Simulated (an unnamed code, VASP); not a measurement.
# Two plane-wave programs on YN

Contents of INCAR:

```
ALGO = Normal
EDIFF = 1E-6
ENCUT = 600
GGA = CA
GGA_COMPAT = F
ISIF = 2
ISMEAR = -1
LASPH = T
LCHARG = T
LELF = T
LREAL = F
LVHAR = T
LWAVE = F
NBANDS = 15
NELM = 120
PREC = Accurate
SIGMA = 0.05
```

Contents of KPOINTS:

```
k-points
0
Gamma
  9 9 9
```

File POSCAR:

```
YN
1.0
    0.0000000000      2.4385000000      2.4385000000
    2.4385000000      0.0000000000      2.4385000000
    2.4385000000      2.4385000000      0.0000000000
Y N
1 1
Direct
    0.0000000000      0.0000000000      0.0000000000
    0.5000000000      0.5000000000      0.5000000000
```

File input.yaml:

```yaml
crystal:
  lattice:
    - [0.0, 2.4385, 2.4385]
    - [2.4385, 0.0, 2.4385]
    - [2.4385, 2.4385, 0.0]
  atoms:
    - { symbol: "Y", position: [0.0, 0.0, 0.0] }
    - { symbol: "N", position: [0.5, 0.5, 0.5] }
hamiltonian:
  xc: lda
  pseudopotentials: { kind: paw }
kpoints:
  mp_grid: { grid: [9, 9, 9] }
scf:
  occupations: { method: fermi_dirac, width: 0.05 }
output:
  forces: true
  stress: true
  eigenvalues: true
```

Alike in both runs: task single point; functional LDA; k mesh 9 × 9 × 9; occupations fermi-dirac, width 0.05 eV; no spin polarisation.

```csv
,VASP,unnamed code
version,VASP 6.6.1,unnamed code
potentials or method,"VASP PAW LDA potentials, release 64 (Y_sv, N)",unnamed-code PAW
plane-wave cutoff (eV),600,420
valence electrons in the cell,16,16
```

VASP gave:

| Item | Value |
| --- | --- |
| gap on the k mesh at the Fermi level (eV) | 0.14 |
| least direct gap on the mesh (eV) | 0.53 |
| pressure (GPa) | -5.8 |

Task: Estimate the unnamed code's values.

Result: gap on the k mesh at the Fermi level (eV): 0.15; least direct gap on the mesh (eV): 0.55; pressure (GPa): -6.0.

LDA's correlation is that of Perdew and Zunger in VASP and of Perdew and Wang (1992) in the unnamed code.

Noted on the unnamed code's run: odd divisions of the mesh miss points on the zone boundary, where band edges often lie, so the gap on the mesh can be too wide.

Cost of the runs:

|  | VASP | unnamed code |
| --- | --- | --- |
| wall time | not given | 0.66 s |
| run on | 1 core | 2 threads |
| processor | Intel Xeon 8259CL | Intel Xeon Platinum 8259CL (Skylake/Cascade Lake) |
| launch command | `mpirun -np 1 vasp_std > vasp.out` | `dft run input.yaml --threads 2 --pin off --max-ram 5632MiB --backend cpu --events-out ev --progress --plain --runs-dir out` |

Each time is that of a single run on a shared host, so it is rough. A run may also have computed things that aren't shown. The unnamed code was a development build.
